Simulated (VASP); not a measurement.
# Al16O25 (a cell with a defect) in VASP: a series of runs, part 2 of 2

VASP 6.6.1.

## Step 3: Single point, PBE

File INCAR:

```
PREC = Accurate
ENCUT = 520
EDIFF = 1E-6
ISMEAR = -1
SIGMA = 0.01
LREAL = Auto
LASPH = True
NELM = 120
ALGO = Normal
ISIF = 2
LWAVE = False
LCHARG = True
GGA = PE
LELF = True
LVHAR = True
NBANDS = 125
NELECT = 200.0
GGA_COMPAT = False
```

File KPOINTS:

```
Automatic mesh
0
Gamma
  1 1 1
```

File POSCAR:

```
Al16O25
1.0
    2.4039417600      1.3879164200      4.3742070900
   -4.8078835200      2.7758328500      8.7484141900
    0.0000000000     -5.5516656900      8.7484141900
Al O
16 25
Direct
    0.6624587039      0.3276250633      0.3020096706
    0.8524483450      0.4321452810      0.4248008172
    0.1517108639      0.0929184493      0.0517266527
    0.3182738193      0.1773029071      0.1955560285
    0.6497674663      0.3265272838      0.8071925340
    0.8589042589      0.4206033294      0.9252660642
    0.1580422001      0.0800833138      0.5758346118
    0.3627867573      0.1878178272      0.6851968048
    0.6419101924      0.8360062595      0.3234635215
    0.8557827475      0.9312257390      0.4329125813
    0.1386972761      0.5819423791      0.0723836812
    0.3375340569      0.6843504426      0.1780113491
    0.6423305094      0.8233340344      0.8238541324
    0.8458937893      0.9345747221      0.9224139889
    0.1467600493      0.5775912831      0.5698589786
    0.3533088514      0.6796042143      0.6734792886
    0.4743216820      0.0271898640      0.3761869834
    0.9419026418      0.1057080714      0.3631836268
    0.0528819018      0.3831428121      0.2333757355
    0.7248525347      0.2228018365      0.0190693024
    0.2676182362      0.2870174887      0.4564063219
    0.5099868711      0.5029565975      0.1170597500
    0.4567816691      0.0067473618      0.8813515800
    0.9751463253      0.1238794515      0.7747024925
    0.0150380809      0.3934079648      0.6993193698
    0.7449688819      0.2308308428      0.5567753090
    0.3296679808      0.2722076399      0.8562654486
    0.5486947926      0.4968215880      0.6077619557
    0.4394578526      0.5309945786      0.3739974775
    0.9248846030      0.6443354352      0.2754636320
    0.0549727788      0.8857721575      0.2205046455
    0.7436620712      0.7170211787      0.0360291402
    0.2548805108      0.7861550489      0.4650969637
    0.5356882306      0.9882898136      0.1207947053
    0.4223062645      0.5258215292      0.8790982284
    0.9367941200      0.6282911167      0.7746278869
    0.0568326582      0.8731757712      0.7236946879
    0.7481844049      0.7252255011      0.5329609807
    0.2332424717      0.7923977987      0.9641115289
    0.5485722895      0.9717215102      0.6300561260
    0.9932510512      0.2764419468      0.1069725940
```

Potentials or basis: VASP PAW PBE potentials, release 64 (Al, O).

The run is started by

```
$ cat potpaw_PBE.64/Al/POTCAR potpaw_PBE.64/O/POTCAR > POTCAR
$ mpirun -np 1 vasp_gam > vasp.out
```

OUTCAR:

```text
PREC = Accurate
   ENCUT = 520
   EDIFF = 1E-6
   ISMEAR = -1
   LREAL = Auto
   LASPH = True
   NELM = 120
   ISIF = 2
   GGA = PE
   NELECT = 200.0

 ion  position               nearest neighbor table
   1  0.662  0.328  0.302-  18 1.84  21 1.85  41 1.88  22 1.93  19 2.04  29 2.09  26 2.44   4 2.62
                             2 2.82  12 2.85   8 3.04   6 3.08  10 3.20   2 3.27
   2  0.852  0.432  0.425-  28 1.84  19 1.86  21 1.88  26 1.93  30 1.94  29 2.02  11 2.82  15 2.82
                             1 2.82   7 2.83   5 3.10   1 3.27   9 3.30
   3  0.152  0.093  0.052-  23 1.85  41 1.88  20 1.94  31 1.97  34 1.98  27 1.99   6 2.62   4 2.75
                            14 2.78   8 2.97  10 3.04  12 3.32
   4  0.318  0.177  0.196-  41 1.86  17 1.88  19 1.90  18 1.92  20 1.94  34 1.98   1 2.62   9 2.74
                             3 2.75   5 3.10   7 3.15  11 3.30
   5  0.650  0.327  0.807-  27 1.76  24 1.87  25 1.87  28 1.92  20 1.98  35 2.05   6 2.77  16 2.81
                             8 2.83   4 3.10   2 3.10  14 3.18   6 3.21
   6  0.859  0.421  0.925-  41 1.83  36 1.92  27 1.95  22 2.01  20 2.05  35 2.09  25 2.13   3 2.62
                             5 2.77  15 2.85  11 2.89   1 3.08   5 3.21  13 3.29   8 3.33
   7  0.158  0.080  0.576-  26 1.84  40 1.91  17 1.92  24 1.92  37 1.96  21 2.00  14 2.79  10 2.79
                             8 2.80   2 2.83   4 3.15   8 3.22  16 3.30
   8  0.363  0.188  0.685-  26 1.79  25 1.87  23 1.91  24 2.01  40 2.15  21 2.21  27 2.28   7 2.80
                             5 2.83  13 2.90   3 2.97   1 3.04  15 3.14   7 3.22   6 3.33
   9  0.642  0.836  0.323-  30 1.82  33 1.85  17 1.93  34 1.94  31 2.00  38 2.03  10 2.73   4 2.74
                            12 2.79  16 2.81  10 3.21  14 3.29   2 3.30
  10  0.856  0.931  0.433-  18 1.75  33 1.82  40 1.84  17 1.91  38 2.03  31 2.04   9 2.73   7 2.79
                            15 2.82   3 3.04  13 3.17   1 3.20   9 3.21
  11  0.139  0.582  0.072-  32 1.82  22 1.84  19 1.87  35 1.87  39 2.01  30 2.04  12 2.69   2 2.82
                            14 2.82   6 2.89  16 3.26  12 3.27   4 3.30
  12  0.338  0.684  0.178-  32 1.85  29 1.88  31 1.88  22 1.88  30 1.96  39 2.08  11 2.69   9 2.79
                            13 2.83   1 2.85  15 3.20  11 3.27   3 3.32
  13  0.642  0.823  0.824-  40 1.84  39 1.86  23 1.86  36 1.86  37 2.02  32 2.05  14 2.73  12 2.83
                            16 2.84   8 2.90  10 3.17  14 3.24   6 3.29
  14  0.846  0.935  0.922-  39 1.81  24 1.88  34 1.91  23 1.92  37 1.99  32 2.09  13 2.73   3 2.78
[... 257 lines left out ...]
 maximum number of plane-waves:      4692
 NGX is ok and might be reduce to    40

 number of electron     199.9999998 magnetization

 Free energy of the ion-electron system (eV)
  ---------------------------------------------------
  ext. energy  EPLUGINS =         0.00000000
  ---------------------------------------------------
  free energy    TOTEN  =      -280.05381868 eV

  energy without entropy =     -280.05381868  energy(sigma->0) =     -280.05381868

 E-fermi :   8.3935     XC(G=0): -11.7243

 val. band max:        8.0712912470   @ k =   0.0000   0.0000   0.0000
 cond. band min:      11.7969752567   @ k =   0.0000   0.0000   0.0000
 fundamental gap:      3.7256840097
 Fermi energy:         8.3934775452

 k-point     1 :       0.0000    0.0000    0.0000
  band No.  band energies     occupation
      1     -13.1866      2.00000
      2     -12.2076      2.00000
      3     -12.1536      2.00000
      4     -12.0290      2.00000
      5     -11.9687      2.00000
      6     -11.6675      2.00000
[... 104 lines left out ...]
    111      15.6752      0.00000
    112      15.7030      0.00000
 [bands above 112 left out]

------------------------ aborting loop because EDIFF is reached ----------------------------------------

  FORCE on cell =-STRESS in cart. coord.  units (eV):
  Direction    XX          YY          ZZ          XY          YZ          ZX
  --------------------------------------------------------------------------------------
  -------------------------------------------------------------------------------------
  Total       46.4737065     46.3559477     33.1766515     -5.7316173    -10.8612353     -0.1059783
  in kB      212.5788505    212.0402015    151.7557988    -26.2174184    -49.6811873     -0.4847633
  external PRESSURE =     192.1249503 kB  Pullay stress =       0.0000000 kB

 VOLUME and BASIS-vectors are now :
 -----------------------------------------------------------------------------
  energy-cutoff  :      520.00
  volume of cell :      350.27
      direct lattice vectors                 reciprocal lattice vectors
     2.403941760  1.387916420  4.374207090     0.207991728  0.120084080  0.076204287
    -4.807883520  2.775832850  8.748414190    -0.103995864  0.060042040  0.038102144
     0.000000000 -5.551665690  8.748414190    -0.000000000 -0.120084080  0.038102144

 POSITION                                       TOTAL-FORCE (eV/Angst)
 -----------------------------------------------------------------------------------
      0.01733      0.15221      8.40604        -0.012005     -0.005422      0.009685
     -0.02847      0.02434     11.22571         0.002177     -0.002425      0.010045
     -0.08204      0.18132      1.92903         0.008125     -0.008168     -0.013211
     -0.08734     -0.15176      4.65412         0.005962      0.007268      0.013693
     -0.00790     -2.67305     12.76047         0.004821      0.004638      0.007291
      0.04254     -2.77716     15.53125        -0.010926     -0.000267      0.004325
[... 33 lines left out ...]
     -3.35319     -0.03915     16.41258         0.000096     -0.004764     -0.002746
      1.05862      1.55203      7.69895        -0.008843      0.004645      0.000504
 -----------------------------------------------------------------------------------
    total drift:                                0.005736      0.008911      0.016440

  FREE ENERGIE OF THE ION-ELECTRON SYSTEM (eV)
  ---------------------------------------------------
  free  energy   TOTEN  =      -280.0538186758 eV

  energy  without entropy=     -280.0538186758  energy(sigma->0) =     -280.05381868
```

stdout:

```text
POSCAR found type information on POSCAR AlO
 POSCAR found :  2 types and      41 ions
 scaLAPACK will be used
 LDA part: xc-table for (Slater+PW92), standard interpolation
 POSCAR, INCAR and KPOINTS ok, starting setup
 FFT: planning ... GRIDC
 FFT: planning ... GRID_SOFT
 FFT: planning ... GRID
 WAVECAR not read
 entering main loop
 the old and the new charge density differ
 old charge density:   198.00000 new  200.00000
    0.375E+01
```

Run time: 3.2 min. Hardware: 1 thread of Intel Xeon 8481C, shared host; peak memory 0.51 GiB.

Results:

- Free energy: -280.0538 eV
- Largest force: 0.018 eV/Å

Forces in eV/Å, atoms in the order of the input:
```
Al  -0.012 -0.005  0.010
Al   0.002 -0.002  0.010
Al   0.008 -0.008 -0.013
Al   0.006  0.007  0.014
Al   0.005  0.005  0.007
Al  -0.011  0.000  0.004
Al   0.001  0.004 -0.013
Al   0.005 -0.002 -0.005
Al  -0.008 -0.002 -0.014
Al   0.000 -0.010 -0.006
Al   0.002 -0.007 -0.016
Al   0.001  0.010  0.007
Al  -0.002  0.000 -0.010
Al  -0.009  0.001  0.012
Al   0.005 -0.007 -0.007
Al   0.001  0.003  0.005
O    0.005 -0.001  0.005
O   -0.001  0.012  0.001
O    0.004  0.007  0.000
O   -0.001 -0.005 -0.005
O   -0.002  0.002  0.004
O    0.011  0.001  0.003
O   -0.003  0.002  0.011
O   -0.004 -0.003  0.005
O   -0.001  0.000  0.008
O   -0.005  0.002 -0.004
O    0.001 -0.005 -0.014
O   -0.004  0.000  0.002
O    0.002  0.004 -0.004
O    0.002 -0.004 -0.001
O   -0.002  0.001  0.000
O   -0.006  0.001  0.001
O    0.003  0.002 -0.001
O    0.006 -0.001  0.002
O    0.003 -0.001  0.003
O    0.000  0.000  0.001
O    0.002  0.000 -0.002
O   -0.002 -0.002  0.001
O    0.005 -0.001  0.002
O    0.000 -0.005 -0.003
O   -0.009  0.005  0.001
```

Caveat: the k points lie up to 1.22 Å⁻¹ apart, too coarse for converged energies, forces and pressures; the cell carries a net charge on a neutralising background, which shifts energy and pressure; the cell is charged against a uniform background, so pressure and absolute levels hang on convention.
